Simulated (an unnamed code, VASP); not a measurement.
**Fe: VASP beside the unnamed code**

```
Fe
1.0
     3.94301    0.00000    0.00000
    -1.97151    3.41475    0.00000
     0.00000    0.00000   17.60970
Fe
3
Direct
  0.16667 0.33333 0.47628
  0.50000 0.00000 0.50000
  0.83333 0.66667 0.52372
```

Alike in both runs: functional PBEsol; k mesh 11 × 11 × 1; occupations fermi-dirac, width 0.08 eV; collinear spin.

The unnamed code relaxed the structure, and its values are those at the end. VASP's run is a single point on that final structure, the one shown.

```csv
,VASP,unnamed code
version,VASP 6.6.1,unnamed code
potentials or method,"VASP PAW PBE potentials, release 64 (Fe), cutoff 520 eV","all-electron LAPW, scalar-relativistic"
```

VASP gave:

- rms of the force components (eV/Å): 0.013
- net moment per atom (μB): 2.43
- size of the moment on the site where the two differ most (μB): 2.11

Task: Which values does the unnamed code return?

Result: rms of the force components (eV/Å): 0.003; net moment per atom (μB): 2.42; size of the moment on the site where the two differ most (μB): 2.09.

VASP's potentials were made for PBE, not for PBEsol. Site moments also hang on the region over which each program counts them. The unnamed code ran all-electron here, and VASP with PAW potentials.

Run times:

|  | VASP | unnamed code |
| --- | --- | --- |
| wall time | not given | 190 s |
| run on | 1 core | 2 threads |
| processor | AMD EPYC 7R13 (Zen 3) | Arm Neoverse V1 |
| launch command | `mpirun -np 1 vasp_std > vasp.out` | `dft run input.yaml --threads 2 --pin off --max-ram 6144MiB --backend cpu --events-out ev --progress --plain --runs-dir out` |

Each run was timed once on a shared host, so it is rough. The unnamed code's time covers its whole relaxation, of 2 steps. The unnamed code was a development build. These times show the scale of the cost.
